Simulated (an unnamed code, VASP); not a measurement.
**Hf3SnS4: VASP beside the unnamed code**

```xyz
8
Lattice="3.2552 0.0000 0.0000 0.0000 3.2552 0.0000 0.0000 0.0000 13.4921" Properties=species:S:1:pos:R:3 pbc="T T T"
Hf    0.0000    0.0000    3.4877
Hf    0.0000    0.0000    6.7461
Hf    0.0000    0.0000   10.0045
Sn    0.0000    0.0000    0.0000
S     1.6276    1.6276    2.2052
S     1.6276    1.6276    5.2300
S     1.6276    1.6276    8.2621
S     1.6276    1.6276   11.2869
```

Change from the starting cell: species swapped into the Ca4Cd3Au type (P4/mmm, No. 123).

Alike in both runs: functional PBE; k mesh 3 × 3 × 1; occupations gaussian, width 0.15 eV; no spin polarisation.

The unnamed code relaxed the structure, and its values are those at the end. VASP's run is a single point on that final structure, the one shown.

```csv
,VASP,unnamed code
version,VASP 6.6.1,unnamed code
potentials or method,"VASP PAW PBE potentials, release 64 (Hf_pv, Sn_d, S)","scalar-relativistic, plane waves, PAW"
plane-wave cutoff (eV),500,420
valence electrons in the cell,68,116
```

|  | VASP | unnamed code | unnamed code less VASP |
| --- | --- | --- | --- |
| gap on the k mesh at the Fermi level (eV) | none | none | - |
| pressure (GPa) | -0.5 | 0.2 | +0.68 |
| rms of the force components (eV/Å) | 0.016 | 0.007 | -0.0094 |

A gap of «none» marks a metal or a gap that the smearing closes. VASP's potentials hold 68 valence electrons a cell and the unnamed code's 116, so a difference there can come from the potentials and not from the codes.

The k mesh is coarse, so the values compare programs but aren't converged. Spin-orbit coupling is off throughout.

Time and hardware:

|  | VASP | unnamed code |
| --- | --- | --- |
| wall time | not given | 34 s |
| run on | 1 core | 1 thread |
| processor | Intel Xeon 8259CL | Intel Xeon at 2.7 GHz |
| launch command | `mpirun -np 1 vasp_std > vasp.out` | `dft run input.yaml --threads 1 --pin off --max-ram 2560MiB --backend cpu --events-out ev --progress --plain --runs-dir out` |

Each run was timed once on a shared host, so it is rough. The unnamed code's time covers its whole relaxation, of 8 steps. The unnamed code was a development build.
